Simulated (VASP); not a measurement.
Input of a VASP 6.6.1 run:

The input POSCAR:

```
HfC
1.0
    0.0000000000      2.3212359673      2.3212359673
    2.3212359673      0.0000000000      2.3212359673
    2.3212359673      2.3212359673      0.0000000000
Hf C
1 1
Direct
    0.0000000000      0.0000000000      0.0000000000
    0.5000000000      0.5000000000      0.5000000000
```

Contents of INCAR.step1:

```
SYSTEM = HfC
PREC = Accurate
ENCUT = 660
ISMEAR = 0
SIGMA = 0.1
LREAL = .False.
LASPH = .True.
NELM = 120
GGA = PE
ALGO = Normal
EDIFF = 1E-5
LWAVE = .True.
LCHARG = .False.
GGA_COMPAT = .False.
IBRION = 2
ISIF = 3
EDIFFG = -0.005
NELMIN = 4
NSW = 100
```

The input INCAR.step2:

```
SYSTEM = HfC
PREC = Accurate
ENCUT = 660
EDIFF = 1E-7
ISMEAR = 0
SIGMA = 0.1
LREAL = .False.
LASPH = .True.
NELM = 120
ALGO = Normal
ISIF = 3
LWAVE = .False.
LCHARG = .False.
METAGGA = R2SCAN
LMIXTAU = .True.
IBRION = 2
NSW = 80
EDIFFG = -0.01
ISTART = 1
GGA_COMPAT = .False.
NELMIN = 4
```

Contents of KPOINTS:

```
Automatic mesh
0
Gamma
  16 16 16
  0 0 0
```

Potentials or basis: VASP PAW PBE potentials, release 64 (Hf_pv, C).

Launch:

```console
$ cat potpaw_PBE.64/Hf_pv/POTCAR potpaw_PBE.64/C/POTCAR > POTCAR
$ cp INCAR.step1 INCAR
$ mpirun -np 1 vasp_std > vasp.out
$ cp INCAR.step2 INCAR
$ mpirun -np 1 vasp_std > vasp.out
```

(1) Estimate the space group after relaxing (to 0.1 Å).

(2) Predict the band gap on the k mesh.

(3) Predict the relaxed cell.

## Answers

(1) Fm-3m (No. 225).

(2) zero (bands 7 and 8 overlap by 1.46 eV).

(3) a = 3.276 Å, b = 3.276 Å, c = 3.276 Å, α = 60.00°, β = 60.00°, γ = 60.00°.

Caveat: spin-orbit coupling is left out, which moves the levels of the heavy elements.

Run time: the r2SCAN cell relaxation behind this (2 atoms in its input) took 17 min of wall time on one MPI rank of virtual AMD Turin. The host was shared with other jobs, which can slow a run.
